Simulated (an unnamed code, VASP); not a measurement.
## One calculation of O, two programs

```xyz
2
Lattice="-1.7589 1.7723 -0.0259 1.7738 1.7873 -0.0384 0.0036 -1.7228 -3.1078" Properties=species:S:1:pos:R:3 pbc="T T T"
O    -0.0032   -0.3483    0.2767
O     0.0106    2.1281   -0.3088
```

Change from the starting cell: cell sheared at random, sigma 0.01, atoms nudged by 0.01 Å; relaxed back.

Alike in both runs: functional r2SCAN; k mesh 14 × 14 × 14; occupations gaussian, width 0.15 eV; no spin polarisation.

The unnamed code relaxed the structure, and its values are those at the end. VASP's run is a single point on that final structure, the one shown.

```csv
,VASP,unnamed code
version,VASP 6.6.1,unnamed code
potentials or method,"VASP PAW PBE potentials, release 64 (O)","scalar-relativistic, plane waves, PAW"
plane-wave cutoff (eV),520,500
valence electrons in the cell,12,12
```

|  | VASP | unnamed code | unnamed code less VASP |
| --- | --- | --- | --- |
| gap on the k mesh at the Fermi level (eV) | none | none | - |
| pressure (GPa) | 26.5 | 22.3 | -4.28 |
| rms of the force components (eV/Å) | 0.863 | 0.003 | -0.8602 |

VASP's potentials were made for PBE, not for r2SCAN. A gap of «none» marks a metal or a gap that the smearing closes. The unnamed code's warnings: stress scf threshold loose.

Noted on VASP's run: the standard files for N, O and F lose accuracy on very short bonds; spin is off for a triplet molecule.

Run times:

- unnamed code: 7.9 min of wall time on 1 thread of an Arm Neoverse V1, started by `dft run input.yaml --threads 1 --pin off --max-ram 2560MiB --backend cpu --events-out ev --progress --plain --runs-dir out`.

Each run was timed once on a shared host, so it is rough. The unnamed code's time covers its whole relaxation, of 13 steps. The unnamed code was a development build. These times show the scale of the cost.
